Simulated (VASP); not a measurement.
# Be: relaxation of cell and atoms with PBEsol

Be:

```
CELL_PARAMETERS angstrom
0.00000 1.57445 1.57445
1.57445 0.00000 1.57445
1.57445 1.57445 0.00000
ATOMIC_POSITIONS crystal
Be 0.50000 0.50000 0.50000
```

This isn't the form of Be at room conditions, which is hcp.

```yaml
Program: VASP 6.6.1
Task: relaxation of cell and atoms
Functional: PBEsol
Potentials_or_basis: VASP PAW PBE potentials, release 64 (Be)
Cutoff: 600 eV
k_mesh: 20 × 20 × 20
Occupations: gaussian, width 0.02 eV
Spin: no spin polarisation
Dipole_correction: no
Further_INCAR_settings: ALGO = Normal; EDIFF = 1e-07; IBRION = 2; EDIFFG = -0.01; NSW = 100; ISIF = 3
```

```
Pressure after relaxing : 0.0 GPa
Band gap on the k mesh  : zero (bands 1 and 2 overlap by 1.01 eV)
```

Final structure:
```
Be
1.0
     0.00000    1.57445    1.57445
     1.57445    0.00000    1.57445
     1.57445    1.57445    0.00000
Be
1
Direct
  0.50000 0.50000 0.50000
```

Levels at points of the mesh, in eV from the Fermi level:
```tsv
k point	band 1	band 2	band 3	band 4	band 5
(0.00, 0.00, 0.00)	-11.85	19.64	19.64	19.64	29.35
(0.50, 0.00, 0.00)	-5.28	0.12	16.68	16.68	26.46
(0.50, 0.50, 0.00)	-2.64	3.94	9.64	9.64	15.32
```

It took 14 s on 1 thread of Intel Xeon 8259CL, with other jobs on the host, peak memory 0.12 GiB.

Caveat: the PAW data sets were made with another functional, which shifts forces and pressure a little.
